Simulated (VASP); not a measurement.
## B: single point with LDA

Crystal: B.

```xyz
1
Lattice="1.7024 0.0000 0.0000 -0.8512 1.4449 0.0000 0.0000 0.0000 3.6354" Properties=species:S:1:pos:R:3 pbc="T T T"
B     0.0000    0.0000    0.0000
```

This cell differs from its parent crystal: strain -0.0200 x Voigt [0, 1, 0, 0, 0, 0].

* Program: VASP 6.6.1
* Task: single point
* Functional: LDA
* Potentials or basis: VASP PAW LDA potentials, release 64 (B)
* Cutoff: 520 eV
* k mesh: 33 × 33 × 14
* Occupations: gaussian, width 0.15 eV
* Spin: no spin polarisation

```yaml
Pressure: 2.9 GPa
Band_gap_on_the_k_mesh: zero (an odd number of electrons rules out a gap without spin polarisation)
```

Stress tensor (GPa, compression positive):
```
-0.61  0.00  0.00
 0.00 11.03  0.00
 0.00  0.00 -1.58
```

Levels at points of the mesh, in eV from the Fermi level:
| k point | band 1 | band 2 | band 3 | band 4 | band 5 | band 6 | band 7 |
| --- | --- | --- | --- | --- | --- | --- | --- |
| (0.00, 0.00, 0.00) | -17.33 | -7.02 | 1.97 | 24.78 | 25.50 | 25.63 | 31.76 |
| (0.00, 0.00, 0.50) | -17.00 | -8.94 | 8.54 | 13.53 | 24.79 | 25.51 | 45.78 |

It took 57 s on 1 thread of AMD EPYC 9R45 96-Core Processor (Zen 5), with other jobs on the host, peak memory 0.2 GiB.

Caveat: the cell differs from its parent crystal (strain -0.0200 x Voigt [0, 1, 0, 0, 0, 0]); the stress differs along the axes, from -2 to 11 GPa; an odd number of electrons without spin polarisation forces a metal; a magnetic or distorted state may lie lower.
